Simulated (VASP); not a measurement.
# C in VASP: single point with PBEsol+D4

Aim: the single point of C with PBEsol+D4.

Program: VASP 6.6.1. These are calculated values, not measurements. Logs are shortened: lines on timing, memory, paths and dates and some standing lists are left out, and cuts for length are marked.

**1. The cell of the first run**

The cell holds a sheet with vacuum, 2 atoms: a = 2.457 Å, b = 2.457 Å, c = 23.800 Å, α = 90.00°, β = 90.00°, γ = 120.00°.

**2. Single point, PBEsol+D4**

INCAR

```
ALGO     = Normal         # electronic algorithm
DIPOL    = 0.5 0.5 0.294
EDIFF    = 1E-6           # SCF threshold, eV
ENCUT    = 520            # plane-wave cutoff, eV
GGA      = PS             # functional
GGA_COMPAT= F            
IDIPOL   = 3            
ISIF     = 2              # what is computed and relaxed
ISMEAR   = 0              # smearing method
IVDW     = 13             # dispersion correction
LASPH    = T              # aspherical terms in the spheres
LCHARG   = F              # write CHGCAR
LDIPOL   = T            
LREAL    = F              # projectors in reciprocal space
LWAVE    = F              # write WAVECAR
NBANDS   = 11             # bands
NELM     = 120            # most SCF steps
NELMDL   = -8           
PREC     = Accurate       # precision mode
SIGMA    = 0.03           # smearing width, eV
```

KPOINTS

```
k-points
0
Gamma
  18 18 1
```

POSCAR

```
C
1.0
    2.4568680480      0.0000000000      0.0000000000
   -1.2284340240      2.1277101433      0.0000000000
    0.0000000000      0.0000000000     23.8000000000
C
2
Direct
    0.3333333333      0.6666666667      0.2941176471
    0.6666666667      0.3333333333      0.2941176471
```

Potentials or basis: VASP PAW PBE potentials, release 64 (C).

The run is started by

```sh
$ cat potpaw_PBE.64/C/POTCAR > POTCAR
$ mpirun -np 1 vasp_std > vasp.out
```

OUTCAR:

```text
EDIFF = 1E-6
   ENCUT = 520
   GGA = PS
   ISIF = 2
   ISMEAR = 0
   IVDW = 13
   LASPH = T
   LREAL = F
   NELM = 120
   NELMDL = -8
   PREC = Accurate

 ion  position               nearest neighbor table
   1  0.333  0.667  0.294-   2 1.42   2 1.42   2 1.42
   2  0.667  0.333  0.294-   1 1.42   1 1.42   1 1.42

  LATTYP: Found a hexagonal cell.
 ALAT       =     2.4568680480
 C/A-ratio  =     9.6871299293

  Lattice vectors:

 A1 = (   2.4568680480,   0.0000000000,   0.0000000000)
 A2 = (  -1.2284340240,   2.1277101433,   0.0000000000)
 A3 = (   0.0000000000,   0.0000000000,  23.8000000000)

Analysis of symmetry for initial positions (statically):
=====================================================================
 Subroutine PRICEL returns:
 Original cell was already a primitive cell.

 Routine SETGRP: Setting up the symmetry group for a
 hexagonal supercell.

 Subroutine GETGRP returns: Found 24 space group operations
 (whereof 12 operations were pure point group operations)
 out of a pool of 24 trial point group operations.

The static configuration has the point symmetry C_6v.
 The point group associated with its full space group is D_6h.

Analysis of symmetry for dynamics (positions and initial velocities):
=====================================================================
 Subroutine PRICEL returns:
 Original cell was already a primitive cell.

 Routine SETGRP: Setting up the symmetry group for a
 hexagonal supercell.

 Subroutine GETGRP returns: Found 24 space group operations
 (whereof 12 operations were pure point group operations)
 out of a pool of 24 trial point group operations.

The dynamic configuration has the point symmetry C_6v.
 The point group associated with its full space group is D_6h.

 Subroutine INISYM returns: Found 24 space group operations
 (whereof 12 operations are pure point group operations),
 and found     1 'primitive' translations

----------------------------------------------------------------------------------------

                                     Primitive cell

  volume of cell :     124.4146

  direct lattice vectors                    reciprocal lattice vectors
     2.456868048  0.000000000  0.000000000     0.407022266  0.234994415  0.000000000
    -1.228434024  2.127710143  0.000000000     0.000000000  0.469988830  0.000000000
     0.000000000  0.000000000 23.800000000     0.000000000  0.000000000  0.042016807

  length of vectors
     2.456868048  2.456868048 23.800000000     0.469988830  0.469988830  0.042016807

  position of ions in fractional coordinates (direct lattice)
[... 96 lines left out ...]
   IALGO  =     38    algorithm
   IMIX   =      4    mixing-type and parameters
     AMIX     =   0.40;   BMIX     =  1.00
     AMIX_MAG =   1.60;   BMIX_MAG =  1.00
  volume/ion in A,a.u.               =      62.21       419.80
  Fermi-wavevector in a.u.,A,eV,Ry     =   0.655865  1.239405  5.852666  0.430159
  Thomas-Fermi vector in A             =   1.726876
   LORBIT       =      0    0 simple, 1 ext, 2 COOP (PROOUT), +10 PAW based schemes
   GGA     = PS    functional components
   LHFCALC =     F    Hartree Fock is set to
   AEXX    =    0.0000 exact exchange contribution
   IVDW    =    13    specifies the selected vdW correction
   LEPSILON=     F    determine dielectric tensor
   LRPA    =     F    only Hartree local field effects (RPA)
 non-spin polarized calculation
 Gauss-broadening in eV      SIGMA  =   0.03
  energy-cutoff  :      520.00
  volume of cell :      124.41
 maximum number of plane-waves:      3401
   NGX =  9   NGY =  9   NGZ = 89

 dipolmoment           0.000000      0.000000     -0.000000 electrons x Angstroem

 number of electron       7.9999997 magnetization

 dipolmoment           0.000000      0.000000      0.000002 electrons x Angstroem

 Free energy of the ion-electron system (eV)
  ---------------------------------------------------
  ext. energy  EPLUGINS =         0.00000000
  ---------------------------------------------------
  free energy    TOTEN  =       -19.28181873 eV

  energy without entropy =      -19.28160977  energy(sigma->0) =      -19.28171425

 E-fermi :  -3.0271     XC(G=0):  -1.8297

 val. band max:       -3.0271371404   @ k =   0.3333   0.3333   0.0000
 cond. band min:      -3.0271371352   @ k =   0.3333   0.3333   0.0000
 fundamental gap:      0.0000000052
 Fermi energy:        -3.0271371378

 k-point     1 :       0.0000    0.0000    0.0000
  band No.  band energies     occupation
      1     -22.6006      2.00000
      2     -10.7510      2.00000
      3      -6.0290      2.00000
      4      -6.0290      2.00000
      5       0.3424      0.00000
      6       1.1180      0.00000
      7       1.3455      0.00000
      8       1.9500      0.00000
      9       2.2839      0.00000
     10       3.4053      0.00000
     11       3.8363      0.00000
[... 309 lines left out ...]
 k-point    24 :       0.3889    0.1111    0.0000
  band No.  band energies     occupation
      1     -17.8697      2.00000
      2     -15.2619      2.00000
      3     -10.2910      2.00000
      4      -5.5906      2.00000
      5      -0.8928      0.00000
      6       5.7004      0.00000
      7       6.9598      0.00000
      8       7.7641      0.00000
      9       8.2035      0.00000
     10       8.6877      0.00000
     11       9.0828      0.00000

 [... further k-points ...]

------------------------ aborting loop because EDIFF is reached ----------------------------------------

 vacuum level on the upper side and lower side of the slab       (xc-potential included)        -0.010        -0.010

  DFT-D4 for vdW energy calculation

  Edisp (eV):   -0.09775

  FORCE on cell =-STRESS in cart. coord.  units (eV):
  Direction    XX          YY          ZZ          XY          YZ          ZX
  --------------------------------------------------------------------------------------
  -------------------------------------------------------------------------------------
  Total       0.12327     0.12327    -0.01069     0.00000    -0.00000     0.00000
  in kB       1.58739     1.58739    -0.13760     0.00000    -0.00000     0.00000
  external pressure =        1.01 kB  Pullay stress =        0.00 kB

 VOLUME and BASIS-vectors are now :
 -----------------------------------------------------------------------------
  energy-cutoff  :      520.00
  volume of cell :      124.41
      direct lattice vectors                 reciprocal lattice vectors
     2.456868048  0.000000000  0.000000000     0.407022266  0.234994415  0.000000000
    -1.228434024  2.127710143  0.000000000     0.000000000  0.469988830  0.000000000
     0.000000000  0.000000000 23.800000000     0.000000000  0.000000000  0.042016807

 POSITION                                       TOTAL-FORCE (eV/Angst)
 -----------------------------------------------------------------------------------
     -0.00000      1.41847      7.00000        -0.000000      0.000000      0.000000
      1.22843      0.70924      7.00000         0.000000     -0.000000     -0.000000
 -----------------------------------------------------------------------------------
    total drift:                                0.000000      0.000000      0.000019

  FREE ENERGIE OF THE ION-ELECTRON SYSTEM (eV)
  ---------------------------------------------------
  free  energy   TOTEN  =       -19.3795653888 eV

  energy  without entropy=      -19.3793564297  energy(sigma->0) =      -19.37946091

 vacuum level on the upper side and lower side of the slab         1.262         1.262
```

OSZICAR:

```text
N       E                     dE             d eps       ncg     rms          rms(c)
DAV:   1     0.514060128129E+02    0.51406E+02   -0.32400E+03   846   0.515E+02
[... 14 lines left out ...]
DAV:  16    -0.192810532794E+02   -0.31717E-03   -0.23968E-05  1064   0.238E-02    0.784E-03
DAV:  17    -0.192816331954E+02   -0.57992E-03   -0.72272E-05   933   0.291E-02    0.733E-03
DAV:  18    -0.192817819220E+02   -0.14873E-03   -0.10101E-05   944   0.107E-02    0.264E-03
DAV:  19    -0.192818026526E+02   -0.20731E-04   -0.12778E-06   970   0.447E-03    0.203E-03
DAV:  20    -0.192818162245E+02   -0.13572E-04   -0.22040E-07   948   0.200E-03    0.237E-04
DAV:  21    -0.192818177460E+02   -0.15216E-05   -0.63287E-09  1020   0.392E-04    0.182E-04
DAV:  22    -0.192818187287E+02   -0.98261E-06   -0.10752E-08   904   0.313E-04
   1 F= -.19379565E+02 E0= -.19379461E+02  d E =-.208959E-03
```

Run time: 63 s. Hardware: 1 thread of Intel Xeon 8481C, shared host; peak memory 0.23 GiB.

What came out:

```yaml
Free_energy: -19.3796 eV
Band_gap_on_the_k_mesh: zero (filled and empty bands touch)
Dispersion_energy_per_atom: -0.049 eV
```

Caveat: the PAW data sets were made with another functional, which shifts forces and pressure a little.
